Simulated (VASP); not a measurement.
# CuO (P2_1/c) in VASP: single point with PBE+U

Aim: the single point of CuO with PBE+U.

Everything below comes from runs of VASP 6.6.1. Logs are shortened: lines on timing, memory, paths and dates and some standing lists are left out, and cuts for length are marked.

**1. The cell of the first run**

Symmetry: P2_1/c, No. 14, monoclinic system. The conventional cell has a = 4.684 Å, b = 3.423 Å, c = 6.347 Å, α = 90.00°, β = 127.16°, γ = 90.00°. Within 2.6 Å of Cu (site symmetry 1) lie 4 O at 1.95 to 1.96 Å. O (site symmetry 1) has 6 Cu at 1.95 to 2.78 Å and 6 O at 2.62 to 2.91 Å within 3.0 Å.

**2. Single point, PBE+U, collinear spin**

INCAR reads:

```
ALGO = Normal
EDIFF = 1E-7
ENCUT = 520
GGA = PE
ISIF = 2
ISMEAR = 0
ISPIN = 2
KPAR = 4
LASPH = True
LCHARG = False
LDAU = True
LDAUJ = 0 0
LDAUL = 2 -1
LDAUPRINT = 1
LDAUTYPE = 2
LDAUU = 9 0
LMAXMIX = 4
LORBIT = 11
LREAL = Auto
LWAVE = False
MAGMOM = 1 -1 -1 1 1 -1 -1 1 0 0 0 0 0 0 0 0
NBANDS = 86
NELM = 150
PREC = Accurate
SIGMA = 0.01
```

KPOINTS reads:

```
k-points
0
Gamma
  3 5 3
```

POSCAR reads:

```
CuO
1.0
    3.8339394260      0.0000000000      5.0580666287
    0.0000000000      3.4230000000      0.0000000000
   -5.5340605740      0.0000000000      5.0580666287
Cu O
8 8
Direct
    0.1247773426      0.2518695798      0.8759863324
    0.6247773695      0.2518695773      0.3759863768
    0.3752226305      0.7481304227      0.6240136232
    0.8752226574      0.7481304202      0.1240136676
    0.3752226574      0.7518695798      0.1240136676
    0.8752226305      0.7518695773      0.6240136232
    0.1247773695      0.2481304227      0.3759863768
    0.6247773426      0.2481304202      0.8759863324
    0.1253928440      0.4135281396      0.1258056967
    0.6253927642      0.4135280740      0.6258056509
    0.3746071560      0.9135281396      0.8741943033
    0.8746072358      0.9135280740      0.3741943491
    0.3746072358      0.5864719260      0.3741943491
    0.8746071560      0.5864718604      0.8741943033
    0.1253927642      0.0864719260      0.6258056509
    0.6253928440      0.0864718604      0.1258056967
```

Potentials or basis: VASP PAW PBE potentials, release 64 (Cu, O).

Command:

```sh
> cat potpaw_PBE.64/Cu/POTCAR potpaw_PBE.64/O/POTCAR > POTCAR
> mpirun -np 4 vasp_std > vasp.out
```

OUTCAR:

```text
EDIFF = 1E-7
   ENCUT = 520
   GGA = PE
   ISIF = 2
   ISMEAR = 0
   ISPIN = 2
   LASPH = True
   LORBIT = 11
   LREAL = Auto
   NELM = 150
   PREC = Accurate

 ion  position               nearest neighbor table
   1  0.125  0.252  0.876-   9 1.95  14 1.96  15 1.96  11 1.96
   2  0.625  0.252  0.376-  10 1.95  13 1.96  16 1.96  12 1.96
   3  0.375  0.748  0.624-  13 1.95  10 1.96  11 1.96  15 1.96
   4  0.875  0.748  0.124-  14 1.95   9 1.96  12 1.96  16 1.96
   5  0.375  0.752  0.124-  11 1.95  16 1.96  13 1.96   9 1.96
   6  0.875  0.752  0.624-  12 1.95  15 1.96  14 1.96  10 1.96
[... 8 lines left out ...]
  15  0.125  0.086  0.626-   7 1.95   6 1.96   1 1.96   3 1.96
  16  0.625  0.086  0.126-   8 1.95   5 1.96   2 1.96   4 1.96
[... 9 lines left out ...]
 A1 = (   3.8339394260,   0.0000000000,   5.0580666287)
 A2 = (   0.0000000000,  -3.4230000000,   0.0000000000)
 A3 = (   5.5340605740,   0.0000000000,  -5.0580666287)

Analysis of symmetry for initial positions (statically):
=====================================================================
 Subroutine PRICEL returns following result:

  LATTYP: Found a simple monoclinic cell.
 ALAT       =     4.6839998574
 B/A-ratio  =     0.7307856755
 C/A-ratio  =     1.0950043842
 COS(beta)  =    -0.1657360624
[... 12 lines left out ...]
 Subroutine GETGRP returns: Found  4 space group operations
 (whereof  2 operations were pure point group operations)
 out of a pool of  4 trial point group operations.

The static configuration has the point symmetry S_2 .
 The point group associated with its full space group is C_2h.

Analysis of symmetry for dynamics (positions and initial velocities):
=====================================================================
 Subroutine PRICEL returns following result:

  LATTYP: Found a simple monoclinic cell.
 ALAT       =     4.6839998574
 B/A-ratio  =     0.7307856755
 C/A-ratio  =     1.0950043842
 COS(beta)  =    -0.1657360624
[... 12 lines left out ...]
 Subroutine GETGRP returns: Found  4 space group operations
 (whereof  2 operations were pure point group operations)
 out of a pool of  4 trial point group operations.

The dynamic configuration has the point symmetry S_2 .
 The point group associated with its full space group is C_2h.

Analysis of structural, dynamic, and magnetic symmetry:
=====================================================================
 Subroutine PRICEL returns following result:

  LATTYP: Found a simple monoclinic cell.
 ALAT       =     4.6839998574
 B/A-ratio  =     0.7307856755
[... 431 lines left out ...]
  ext. energy  EPLUGINS =         0.00000000
  ---------------------------------------------------
  free energy    TOTEN  =       -61.15014027 eV

  energy without entropy =      -61.15014027  energy(sigma->0) =      -61.15014027

 E-fermi :   4.2545     XC(G=0): -11.8303

 val. band max:        4.2030838974   @ k =  -0.3333   0.0000   0.3333
 cond. band min:       6.9905570361   @ k =   0.0000   0.0000   0.0000
 fundamental gap:      2.7874731386
 Fermi energy:         4.2545283433

 spin component 1

 k-point     1 :       0.0000    0.0000    0.0000
  band No.  band energies     occupation
      1     -13.8769      1.00000
      2     -12.9894      1.00000
      3     -12.8793      1.00000
      4     -12.7883      1.00000
      5     -12.7777      1.00000
      6     -12.4442      1.00000
[... 1234 lines left out ...]
     79      11.9379      0.00000
     80      12.3307      0.00000
 Fermi energy:         4.2545283433

 spin component 2

 k-point     1 :       0.0000    0.0000    0.0000
  band No.  band energies     occupation
      1     -13.8769      1.00000
      2     -12.9894      1.00000
      3     -12.8793      1.00000
      4     -12.7883      1.00000
      5     -12.7778      1.00000
      6     -12.4442      1.00000
[... 1234 lines left out ...]
     79      11.9379      0.00000
     80      12.3307      0.00000
 [bands above 80 left out]

------------------------ aborting loop because EDIFF is reached ----------------------------------------

  FORCE on cell =-STRESS in cart. coord.  units (eV):
  Direction    XX          YY          ZZ          XY          YZ          ZX
  --------------------------------------------------------------------------------------
  -------------------------------------------------------------------------------------
  Total        0.6541258     -0.1097459      0.0333120      0.0000000      0.0000000     -0.0595921
  in kB        6.4615032     -1.0840785      0.3290583      0.0000000      0.0000000     -0.5886548
  external PRESSURE =       1.9021610 kB  Pullay stress =       0.0000000 kB

 VOLUME and BASIS-vectors are now :
 -----------------------------------------------------------------------------
  energy-cutoff  :      520.00
  volume of cell :      162.20
      direct lattice vectors                 reciprocal lattice vectors
     3.833939426  0.000000000  5.058066629     0.106746371  0.000000000  0.116791835
     0.000000000  3.423000000  0.000000000     0.000000000  0.292141396  0.000000000
    -5.534060574  0.000000000  5.058066629    -0.106746371  0.000000000  0.080912164

 POSITION                                       TOTAL-FORCE (eV/Angst)
 -----------------------------------------------------------------------------------
     -4.36937      0.86215      5.06193         0.034594     -0.020891     -0.013482
      0.31463      0.86215      5.06193         0.034594     -0.020891     -0.013482
     -2.01475      2.56085      5.05420        -0.034594      0.020891      0.013482
      2.66925      2.56085      5.05420        -0.034594      0.020891      0.013482
      0.75228      2.57365      2.52517        -0.034594     -0.020891      0.013482
     -0.09778      2.57365      7.58324        -0.034594     -0.020891      0.013482
[... 8 lines left out ...]
     -2.98250      0.29599      3.79961         0.021875     -0.013828     -0.033180
      1.70150      0.29599      3.79961         0.021875     -0.013828     -0.033180
 -----------------------------------------------------------------------------------
    total drift:                               -0.000000     -0.000785      0.000001

  FREE ENERGIE OF THE ION-ELECTRON SYSTEM (eV)
  ---------------------------------------------------
  free  energy   TOTEN  =       -61.1501402731 eV

  energy  without entropy=      -61.1501402731  energy(sigma->0) =      -61.15014027

 total charge

# of ion       s       p       d       tot
------------------------------------------
    1        0.373   0.393   9.165   9.931
    2        0.373   0.393   9.165   9.931
    3        0.373   0.393   9.165   9.931
    4        0.373   0.393   9.165   9.931
    5        0.373   0.393   9.165   9.931
    6        0.373   0.393   9.165   9.931
[... 8 lines left out ...]
   15        1.555   3.458   0.000   5.013
   16        1.555   3.458   0.000   5.013
--------------------------------------------------
tot         15.422  30.804  73.324 119.550

 magnetization (x)

# of ion       s       p       d       tot
------------------------------------------
    1       -0.004  -0.003   0.748   0.741
    2        0.004   0.003  -0.748  -0.741
    3        0.004   0.003  -0.748  -0.741
    4       -0.004  -0.003   0.748   0.741
    5       -0.004  -0.003   0.748   0.741
    6        0.004   0.003  -0.748  -0.741
[... 8 lines left out ...]
   15       -0.006  -0.089   0.000  -0.095
   16        0.006   0.089   0.000   0.095
--------------------------------------------------
tot          0.000   0.000   0.000   0.000
```

Run time: 9.2 min. Hardware: 4 MPI ranks of AMD EPYC 7R13 (Zen 3), shared host; peak memory 0.47 GiB.

What came out:

```
Free energy                                           : -61.1501 eV
Pressure                                              : 0.2 GPa
Largest force                                         : 0.043 eV/Å
Band gap on the k mesh                                : 2.79 eV
Net moment                                            : 0.00 μB per cell
Site moments                                          : Cu +0.74, -0.74 (each value once); O +0.10, -0.10 (each value once) μB
Valence electrons inside the program's atomic spheres : Cu 9.93; O 5.01
```

Forces on the atoms (eV/Å):
```
Cu   0.035 -0.021 -0.013
Cu   0.035 -0.021 -0.013
Cu  -0.035  0.021  0.013
Cu  -0.035  0.021  0.013
Cu  -0.035 -0.021  0.013
Cu  -0.035 -0.021  0.013
Cu   0.035  0.021 -0.013
Cu   0.035  0.021 -0.013
O    0.022  0.014 -0.033
O    0.022  0.014 -0.033
O   -0.022  0.014  0.033
O   -0.022  0.014  0.033
O   -0.022 -0.014  0.033
O   -0.022 -0.014  0.033
O    0.022 -0.014 -0.033
O    0.022 -0.014 -0.033
```

Eigenvalues of the final occupation matrices:
| site | spin | trace | eigenvalues |
| --- | --- | --- | --- |
| site 1 d | 1 | 4.97 | 0.98 0.98 0.98 0.99 1.04 |
| site 1 d | 2 | 4.22 | 0.30 0.97 0.98 0.98 0.99 |
| site 2 d | 1 | 4.22 | 0.30 0.97 0.98 0.98 0.99 |
| site 2 d | 2 | 4.97 | 0.98 0.98 0.98 0.99 1.04 |
| site 3 d | 1 | 4.22 | 0.30 0.97 0.98 0.98 0.99 |
| site 3 d | 2 | 4.97 | 0.98 0.98 0.98 0.99 1.04 |
| site 4 d | 1 | 4.97 | 0.98 0.98 0.98 0.99 1.04 |
| site 4 d | 2 | 4.22 | 0.30 0.97 0.98 0.98 0.99 |
| site 5 d | 1 | 4.97 | 0.98 0.98 0.98 0.99 1.04 |
| site 5 d | 2 | 4.22 | 0.30 0.97 0.98 0.98 0.99 |
| site 6 d | 1 | 4.22 | 0.30 0.97 0.98 0.98 0.99 |
| site 6 d | 2 | 4.97 | 0.98 0.98 0.98 0.99 1.04 |
